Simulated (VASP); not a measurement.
# SrTiO3 (C2/m) in VASP: further runs

Runs on SrTiO3. Level: PBEsol. Tasks: single point.

All numbers are computed with VASP 6.6.1; they aren't measurements. Logs are shortened: lines on timing, memory, paths and dates and some standing lists are left out, and cuts for length are marked.

## Step 1: The cell of the first run

It takes space group C2/m (No. 12, monoclinic). Conventional cell: a = 7.454 Å, b = 7.761 Å, c = 5.185 Å, α = 90.00°, β = 132.52°, γ = 90.00°. Sr (site symmetry m) has 12 O at 2.47 to 2.88 Å and 8 Ti at 3.24 to 3.36 Å within 3.4 Å. Ti (site symmetry -1) has 6 O at 1.87 to 1.95 Å within 2.5 Å. Within 2.8 Å of O (site symmetry 2) lie 2 Ti at 1.91 Å and 8 O at 2.60 to 2.75 Å and 4 Sr at 2.69 Å. Within 2.9 Å of O (site symmetry m) lie 2 Ti at 1.95 Å and 4 Sr at 2.47 to 2.88 Å and 8 O at 2.69 to 2.74 Å. O (site symmetry 2) has 2 Ti at 1.87 Å and 4 Sr at 2.59 to 2.87 Å and 8 O at 2.60 to 2.75 Å within 2.9 Å.

## Step 2: Single point, PBEsol

The input, INCAR:

```
SYSTEM = SrTiO3
PREC = Accurate ; ENCUT = 520
EDIFF = 1E-7 ; ISMEAR = 0
SIGMA = 0.05 ; LREAL = .FALSE.
LASPH = .TRUE. ; NELM = 80
ALGO = Normal ; ISIF = 2
LWAVE = .FALSE. ; LCHARG = .TRUE.
GGA = PS ; LELF = .TRUE.
LVHAR = .TRUE. ; NBANDS = 51
```

The input, KPOINTS:

```
regular mesh
0
G
  8 8 8
  0 0 0
```

The input, POSCAR:

```
SrTiO3
1.0
   -2.8221626378      2.6659952424      3.8261011887
    2.6659952424     -2.8221626378      3.8261011887
    2.7123994802      2.7123994802     -3.9358643463
Sr Ti O
2 2 6
Direct
    0.7500000000      0.2500000000      0.5000000000
    0.2500000000      0.7500000000      0.5000000000
    0.0000000000      0.0000000000      0.0000000000
    0.5000000000      0.5000000000      0.0000000000
    0.2500000000      0.2500000000      0.0000000000
    0.7500000000      0.7500000000      0.0000000000
    0.7252818597      0.2252818597      0.9505637194
    0.2252818597      0.2747181403      0.5000000000
    0.2747181403      0.7747181403      0.0494362806
    0.7747181403      0.7252818597      0.5000000000
```

Potentials or basis: VASP PAW PBE potentials, release 64 (Sr_sv, Ti_sv, O).

On the command line:

```bash
$ cat potpaw_PBE.64/Sr_sv/POTCAR potpaw_PBE.64/Ti_sv/POTCAR potpaw_PBE.64/O/POTCAR > POTCAR
$ mpirun -np 1 vasp_std > vasp.out
```

OUTCAR:

```text
SYSTEM = SrTiO3
   PREC = Accurate
   ENCUT = 520
   EDIFF = 1E-7
   ISMEAR = 0
   LREAL = .FALSE.
   LASPH = .TRUE.
   NELM = 80
   ISIF = 2
   GGA = PS

 ion  position               nearest neighbor table
   1  0.750  0.250  0.500-   9 2.47   8 2.59  10 2.59   7 2.62   5 2.69   6 2.69   6 2.69   5 2.69
                             9 2.72   8 2.87  10 2.87   7 2.88   4 3.24   3 3.24   3 3.24   4 3.24
   2  0.250  0.750  0.500-   7 2.47   8 2.59  10 2.59   9 2.62   5 2.69   6 2.69   5 2.69   6 2.69
                             7 2.72   8 2.87  10 2.87   9 2.88   3 3.24   4 3.24   4 3.24   3 3.24
   3  0.000  0.000  0.000-   8 1.87  10 1.87   5 1.91   6 1.91   9 1.95   7 1.95   1 3.24   2 3.24
                             1 3.24   2 3.24   2 3.36   2 3.36   1 3.36   1 3.36
   4  0.500  0.500  0.000-  10 1.87   8 1.87   5 1.91   6 1.91   7 1.95   9 1.95   2 3.24   1 3.24
                             2 3.24   1 3.24   2 3.36   2 3.36   1 3.36   1 3.36
   5  0.250  0.250  0.000-   3 1.91   4 1.91   1 2.69   2 2.69   2 2.69   1 2.69
   6  0.750  0.750  0.000-   3 1.91   4 1.91   1 2.69   2 2.69   1 2.69   2 2.69
   7  0.725  0.225  0.951-   3 1.95   4 1.95   2 2.47   1 2.62   2 2.72   1 2.88
   8  0.225  0.275  0.500-   4 1.87   3 1.87   1 2.59   2 2.59   1 2.87   2 2.87
   9  0.275  0.775  0.049-   3 1.95   4 1.95   1 2.47   2 2.62   1 2.72   2 2.88
  10  0.775  0.725  0.500-   3 1.87   4 1.87   1 2.59   2 2.59   1 2.87   2 2.87

  Warning from LATTYP: Got some problem with cell dimensions!
  Tried to take original basis but could not verify dimensions!
  LATTYP: Found a base centered monoclinic cell.
 ALAT       =     7.4542034409
 B/A-ratio  =     1.0412148485
 C/A-ratio  =     0.6955236190
 COS(beta)  =    -0.6758594876

  Lattice vectors:

 A1 = (  -5.3783947226,   0.1097631576,   0.1097631576)
 A2 = (   0.1097631576,  -5.3783947226,   0.1097631576)
 A3 = (   2.5562320848,   2.5562320848,   3.7163380311)

Analysis of symmetry for initial positions (statically):
=====================================================================
 Subroutine PRICEL returns:
 Original cell was already a primitive cell.

 Routine SETGRP: Setting up the symmetry group for a
 base centered monoclinic supercell.

 Subroutine GETGRP returns: Found  4 space group operations
 (whereof  2 operations were pure point group operations)
 out of a pool of  4 trial point group operations.

The static configuration has the point symmetry S_2 .
 The point group associated with its full space group is C_2h.

Analysis of symmetry for dynamics (positions and initial velocities):
=====================================================================
 Subroutine PRICEL returns:
 Original cell was already a primitive cell.

 Routine SETGRP: Setting up the symmetry group for a
 base centered monoclinic supercell.

 Subroutine GETGRP returns: Found  4 space group operations
 (whereof  2 operations were pure point group operations)
 out of a pool of  4 trial point group operations.

The dynamic configuration has the point symmetry S_2 .
 The point group associated with its full space group is C_2h.

 Subroutine INISYM returns: Found  4 space group operations
 (whereof  2 operations are pure point group operations),
 and found     1 'primitive' translations

----------------------------------------------------------------------------------------

                                     Primitive cell

  volume of cell :     110.5380

  direct lattice vectors                    reciprocal lattice vectors
    -2.822162638  2.665995242  3.826101189     0.006601664  0.188812166  0.134669369
     2.665995242 -2.822162638  3.826101189     0.188812166  0.006601664  0.134669369
     2.712399480  2.712399480 -3.935864346     0.189964140  0.189964140  0.007753638

  length of vectors
     5.450796537  5.450796537  5.495930316     0.232011756  0.232011756  0.268761731

  position of ions in fractional coordinates (direct lattice)
     0.750000000  0.250000000  0.500000000
     0.250000000  0.750000000  0.500000000
     0.000000000  0.000000000  0.000000000
     0.500000000  0.500000000  0.000000000
     0.250000000  0.250000000  0.000000000
     0.750000000  0.750000000  0.000000000
     0.725281860  0.225281860  0.950563719
     0.225281860  0.274718140  0.500000000
     0.274718140  0.774718140  0.049436281
     0.774718140  0.725281860  0.500000000

  ion indices of the primitive-cell ions
   primitive index   ion index
                 1           1
                 2           2
                 3           3
                 4           4
                 5           5
                 6           6
                 7           7
                 8           8
                 9           9
                10          10

----------------------------------------------------------------------------------------

 KPOINTS: regular mesh

Automatic generation of k-mesh.
 Grid dimensions read from file:
 generate k-points for:    8    8    8

 Generating k-lattice:

  Cartesian coordinates                     Fractional coordinates (reciprocal lattice)
     0.000825208  0.023601521  0.016833671     0.125000000 -0.000000000  0.000000000
     0.023601521  0.000825208  0.016833671    -0.000000000  0.125000000  0.000000000
     0.023745517  0.023745517  0.000969205     0.000000000  0.000000000  0.125000000

  Length of vectors
     0.029001469  0.029001469  0.033595216

  Shift w.r.t. Gamma in fractional coordinates (k-lattice)
     0.000000000  0.000000000  0.000000000

 Subroutine IBZKPT returns following result:
 ===========================================

 Found    150 irreducible k-points:

 Following reciprocal coordinates:
            Coordinates               Weight
  0.000000  0.000000  0.000000      1.000000
  0.125000  0.000000 -0.000000      4.000000
  0.250000  0.000000 -0.000000      4.000000
  0.375000  0.000000  0.000000      4.000000
  0.500000  0.000000 -0.000000      2.000000
  0.125000  0.125000 -0.000000      2.000000
[... 16 lines left out ...]
  0.125000  0.000000  0.125000      4.000000
  0.250000  0.000000  0.125000      4.000000
 [... further k-points ...]
   k-points           NKPTS =    150   k-points in BZ     NKDIM =    150   number of bands    NBANDS=     51
   number of dos      NEDOS =    301   number of ions     NIONS =     10
   total plane-waves  NPLWV =  74088
   dimension x,y,z NGX =    42 NGY =   42 NGZ =   42
   dimension x,y,z NGXF=    84 NGYF=   84 NGZF=   84
   ions per type =               2   2   6
   NGX,Y,Z   is equivalent  to a cutoff of  12.81, 12.81, 12.70 a.u.
   NGXF,Y,Z  is equivalent  to a cutoff of  25.62, 25.62, 25.41 a.u.
 SYSTEM =  SrTiO3
   PREC   = accura    normal or accurate (medium, high low for compatibility)
   ISTART =      0    job   : 0-new  1-cont  2-samecut
   ICHARG =      2    charge: 1-file 2-atom 10-const
   ISPIN  =      1    spin polarized calculation?
   LNONCOLLINEAR =      F non collinear calculations
   LSORBIT =      F    spin-orbit coupling
   LASPH  =      T    aspherical Exc in radial PAW
   ENCUT  =  520.0 eV  38.22 Ry    6.18 a.u.  10.13 10.13 10.22*2*pi/ulx,y,z
   NELM   =     80;   NELMIN=  2; NELMDL= -5     # of ELM steps
   EDIFF  = 0.1E-06   stopping-criterion for ELM
   LREAL  =      F    real-space projection
   EDIFFG = 0.1E-05   stopping-criterion for IOM
   NSW    =      0    number of steps for IOM
   IBRION =     -1    ionic relax: 0-MD 1-quasi-New 2-CG
   NFREE  =      0    steps in history (QN), initial steepest desc. (CG)
   ISIF   =      2    stress and relaxation
   ISYM   =      2    0-nonsym 1-usesym 2-fastsym
   POTIM  = 0.5000    time-step for ionic-motion
   TEBEG  =    0.0;   TEEND  =   0.0 temperature during run
   PSTRESS=    0.0 pullay stress
   NELECT =      80.0000    total number of electrons
   NUPDOWN=      -1.0000    fix difference up-down
   EMIN   =  10.00;   EMAX   =-10.00  energy-range for DOS
   EFERMI =   0.00;   METHOD = LEGACY
   ISMEAR =     0;   SIGMA  =   0.05  broadening in eV -4-tet -1-fermi 0-gaus
   EFERMI_NEDOS =   21; number of points for ismear=-14 and -15
   IALGO  =     38    algorithm
   IMIX   =      4    mixing-type and parameters
     AMIX     =   0.40;   BMIX     =  1.00
     AMIX_MAG =   1.60;   BMIX_MAG =  1.00
  volume/ion in A,a.u.               =      11.05        74.59
  Fermi-wavevector in a.u.,A,eV,Ry     =   1.469832  2.777580 29.394108  2.160406
  Thomas-Fermi vector in A             =   2.585162
   LORBIT       =      0    0 simple, 1 ext, 2 COOP (PROOUT), +10 PAW based schemes
   GGA     = PS    functional components
   LHFCALC =     F    Hartree Fock is set to
   AEXX    =    0.0000 exact exchange contribution
   IVDW    =     0    specifies the selected vdW correction
   LEPSILON=     F    determine dielectric tensor
   LRPA    =     F    only Hartree local field effects (RPA)
 non-spin polarized calculation
 Gauss-broadening in eV      SIGMA  =   0.05
  energy-cutoff  :      520.00
  volume of cell :      110.54
 maximum number of plane-waves:      3001
 NGX is ok and might be reduce to    42

 number of electron      80.0000006 magnetization

 Free energy of the ion-electron system (eV)
  ---------------------------------------------------
  ext. energy  EPLUGINS =         0.00000000
  ---------------------------------------------------
  free energy    TOTEN  =       -83.47906157 eV

  energy without entropy =      -83.47906157  energy(sigma->0) =      -83.47906157

 E-fermi :   4.9156     XC(G=0): -11.9409

 val. band max:        4.6264126573   @ k =  -0.1250   0.1250   0.0000
 cond. band min:       6.4555179007   @ k =   0.0000   0.0000   0.0000
 fundamental gap:      1.8291052433
 Fermi energy:         4.9155558371

 k-point     1 :       0.0000    0.0000    0.0000
  band No.  band energies     occupation
      1     -51.3077      2.00000
      2     -51.3003      2.00000
      3     -27.8725      2.00000
      4     -27.8061      2.00000
      5     -27.7722      2.00000
      6     -27.7562      2.00000
[... 43 lines left out ...]
     50      10.5118      0.00000
     51      11.5127      0.00000
[... 1240 lines left out ...]
     50      11.8649      0.00000
     51      12.3114      0.00000

 [... further k-points ...]
[... 5 lines left out ...]
  --------------------------------------------------------------------------------------
  -------------------------------------------------------------------------------------
  Total       10.0202382     10.0202382     10.0231860      4.5594443      3.7290622      3.7290622
  in kB      145.2369788    145.2369788    145.2797057     66.0862446     54.0503839     54.0503840
  external PRESSURE =     145.2512211 kB  Pullay stress =       0.0000000 kB

 VOLUME and BASIS-vectors are now :
 -----------------------------------------------------------------------------
  energy-cutoff  :      520.00
  volume of cell :      110.54
      direct lattice vectors                 reciprocal lattice vectors
    -2.822162638  2.665995242  3.826101189     0.006601664  0.188812166  0.134669369
     2.665995242 -2.822162638  3.826101189     0.188812166  0.006601664  0.134669369
     2.712399480  2.712399480 -3.935864346     0.189964140  0.189964140  0.007753638

 POSITION                                       TOTAL-FORCE (eV/Angst)
 -----------------------------------------------------------------------------------
     -0.09392      2.65016      1.85817         0.115383      0.115383      0.136354
      2.65016     -0.09392      1.85817        -0.115383     -0.115383     -0.136354
      0.00000      0.00000      0.00000         0.000000      0.000000      0.000000
     -0.07808     -0.07808      3.82610         0.000000      0.000000      0.000000
     -0.03904     -0.03904      1.91305        -0.002176      0.002176      0.000000
     -0.11713     -0.11713      5.73915         0.002176     -0.002176      0.000000
      1.13205      3.87612     -0.10434         0.029206      0.029206      0.143614
      1.45281      1.18150     -0.05488         0.085705     -0.085705      0.000000
      1.42419     -1.31989      3.82067        -0.029206     -0.029206     -0.143614
      1.10342      1.37473      3.77122        -0.085705      0.085705      0.000000
 -----------------------------------------------------------------------------------
    total drift:                               -0.000000     -0.000000      0.000000

  FREE ENERGIE OF THE ION-ELECTRON SYSTEM (eV)
  ---------------------------------------------------
  free  energy   TOTEN  =       -83.4790615740 eV

  energy  without entropy=      -83.4790615740  energy(sigma->0) =      -83.47906157
```

Run time: 12 min. Hardware: 1 thread of AMD EPYC 9R45 (Zen 5), shared host; peak memory 0.72 GiB.

What came out:

* Free energy: -83.4791 eV
* Pressure: 14.5 GPa
* Largest force: 0.213 eV/Å
* Band gap on the k mesh: 1.83 eV (least direct gap 1.84 eV)

Forces in eV/Å, atoms in the order of the input:
```
Sr   0.115  0.115  0.136
Sr  -0.115 -0.115 -0.136
Ti   0.000  0.000  0.000
Ti   0.000  0.000  0.000
O   -0.002  0.002  0.000
O    0.002 -0.002  0.000
O    0.029  0.029  0.144
O    0.086 -0.086  0.000
O   -0.029 -0.029 -0.144
O   -0.086  0.086  0.000
```

Caveat: the cell stands under pressure; the PAW data sets were made with another functional, which shifts forces and pressure a little.

## Step 3: Single point, PBEsol

The input, INCAR:

```
SYSTEM = SrTiO3
ALGO = Normal
EDIFF = 1E-6
ENCUT = 520
GGA = PS
ISIF = 2
ISMEAR = 0
LASPH = .TRUE.
LCHARG = .FALSE.
LREAL = .FALSE.
LWAVE = .FALSE.
NBANDS = 51
NELM = 100
PREC = Accurate
SIGMA = 0.05
```

The input, KPOINTS:

```
k-points
0
G
  8 8 8
  0 0 0
```

POSCAR: that of step 2 with these lines changed.

```diff
@@ -2,5 +2,5 @@
 1.0
-   -2.8221626378      2.6659952424      3.8261011887
-    2.6659952424     -2.8221626378      3.8261011887
-    2.7123994802      2.7123994802     -3.9358643463
+   -2.5562320848      2.7123994802      3.8261011887
+    2.7123994802     -2.5562320848      3.8261011887
+    2.6659952424      2.6659952424     -3.7163380311
 Sr Ti O
```

Potentials or basis: VASP PAW PBE potentials, release 64 (Sr_sv, Ti_sv, O).

On the command line:

```bash
$ cat potpaw_PBE.64/Sr_sv/POTCAR potpaw_PBE.64/Ti_sv/POTCAR potpaw_PBE.64/O/POTCAR > POTCAR
$ mpirun -np 1 vasp_std > vasp.out
```

OUTCAR:

```text
SYSTEM = SrTiO3
   EDIFF = 1E-6
   ENCUT = 520
   GGA = PS
   ISIF = 2
   ISMEAR = 0
   LASPH = .TRUE.
   LREAL = .FALSE.
   NELM = 100
   PREC = Accurate

 ion  position               nearest neighbor table
   1  0.750  0.250  0.500-   7 2.52   8 2.55  10 2.55   9 2.67   5 2.69   6 2.69   6 2.69   5 2.69
                             7 2.78   8 2.80  10 2.80   9 2.95   4 3.24   3 3.24   4 3.24   3 3.24
   2  0.250  0.750  0.500-   9 2.52   8 2.55  10 2.55   7 2.67   5 2.69   6 2.69   5 2.69   6 2.69
                             9 2.78   8 2.80  10 2.80   7 2.95   4 3.24   3 3.24   4 3.24   3 3.24
[... 1528 lines left out ...]
  external PRESSURE =     144.6254656 kB  Pullay stress =       0.0000000 kB

 VOLUME and BASIS-vectors are now :
 -----------------------------------------------------------------------------
  energy-cutoff  :      520.00
  volume of cell :      110.54
      direct lattice vectors                 reciprocal lattice vectors
    -2.556232085  2.712399480  3.826101189    -0.006337382  0.183465224  0.127066478
     2.712399480 -2.556232085  3.826101189     0.183465224 -0.006337382  0.127066478
     2.665995242  2.665995242 -3.716338031     0.182359366  0.182359366 -0.007443239

 POSITION                                       TOTAL-FORCE (eV/Angst)
 -----------------------------------------------------------------------------------
      0.09392      2.72824      1.96793        -0.098442     -0.098442     -0.070483
      2.72824      0.09392      1.96793         0.098442      0.098442      0.070483
      0.00000      0.00000      0.00000        -0.000000      0.000000      0.000000
      0.07808      0.07808      3.82610        -0.000000     -0.000000      0.000000
      0.03904      0.03904      1.91305         0.016318     -0.016318      0.000000
      0.11713      0.11713      5.73915        -0.016318      0.016318      0.000000
      1.29126      3.92558      0.10434        -0.062470     -0.062470     -0.099949
      1.50227      1.24181      0.05488        -0.005910      0.005910      0.000000
      1.53090     -1.10342      3.83153         0.062470      0.062470      0.099949
      1.31989      1.58035      3.88098         0.005910     -0.005910      0.000000
 -----------------------------------------------------------------------------------
    total drift:                               -0.000000      0.000000      0.000000

  FREE ENERGIE OF THE ION-ELECTRON SYSTEM (eV)
  ---------------------------------------------------
  free  energy   TOTEN  =       -83.4899935429 eV

  energy  without entropy=      -83.4899935429  energy(sigma->0) =      -83.48999354
```

OSZICAR:

```text
N       E                     dE             d eps       ncg     rms          rms(c)
DAV:   1     0.100117828467E+04    0.10012E+04   -0.40209E+04 15300   0.174E+03
DAV:   2     0.501610469263E+02   -0.95102E+03   -0.88858E+03 16495   0.506E+02
DAV:   3    -0.944441147642E+02   -0.14461E+03   -0.14153E+03 19971   0.188E+02
DAV:   4    -0.102061989612E+03   -0.76179E+01   -0.75994E+01 22904   0.421E+01
DAV:   5    -0.102363205884E+03   -0.30122E+00   -0.30092E+00 21808   0.708E+00    0.434E+01
DAV:   6    -0.829600851406E+02    0.19403E+02   -0.95075E+01 22200   0.732E+01    0.265E+01
DAV:   7    -0.835781085617E+02   -0.61802E+00   -0.15833E+01 20949   0.220E+01    0.184E+01
DAV:   8    -0.836713317088E+02   -0.93223E-01   -0.31174E+00 20927   0.152E+01    0.521E+00
DAV:   9    -0.834933348555E+02    0.17800E+00   -0.73141E-01 20858   0.789E+00    0.136E+00
DAV:  10    -0.835169018602E+02   -0.23567E-01   -0.37860E-01 18962   0.301E+00    0.145E+00
DAV:  11    -0.834899292551E+02    0.26973E-01   -0.11512E-01 22589   0.206E+00    0.270E-01
DAV:  12    -0.834901566819E+02   -0.22743E-03   -0.77371E-03 18454   0.495E-01    0.146E-01
DAV:  13    -0.834899421898E+02    0.21449E-03   -0.83855E-04 23463   0.279E-01    0.655E-02
DAV:  14    -0.834899983269E+02   -0.56137E-04   -0.23367E-04 20556   0.880E-02    0.419E-02
DAV:  15    -0.834899935936E+02    0.47334E-05   -0.52969E-05 24767   0.394E-02    0.207E-02
DAV:  16    -0.834899941222E+02   -0.52861E-06   -0.12430E-05 17458   0.175E-02    0.106E-02
DAV:  17    -0.834899935429E+02    0.57929E-06   -0.98480E-07 10565   0.994E-03
   1 F= -.83489994E+02 E0= -.83489994E+02  d E =-.229417E-21
```

Run time: 8.1 min. Hardware: 1 thread of AMD EPYC 9R45 (Zen 5), shared host; peak memory 0.71 GiB.

What came out:

| Item | Value |
| --- | --- |
| Free energy | -83.4900 eV |
| Pressure | 14.5 GPa |
| Largest force | 0.156 eV/Å |
| Band gap on the k mesh | 1.92 eV (least direct gap 1.93 eV) |

Forces in eV/Å, atoms in the order of the input:
```
Sr  -0.098 -0.098 -0.070
Sr   0.098  0.098  0.070
Ti   0.000  0.000  0.000
Ti   0.000  0.000  0.000
O    0.016 -0.016  0.000
O   -0.016  0.016  0.000
O   -0.062 -0.062 -0.100
O   -0.006  0.006  0.000
O    0.062  0.062  0.100
O    0.006 -0.006  0.000
```

Caveat: the cell stands under pressure; the PAW data sets were made with another functional, which shifts forces and pressure a little. A k mesh can miss the band edges.

(Continued in part 2 of 2.)
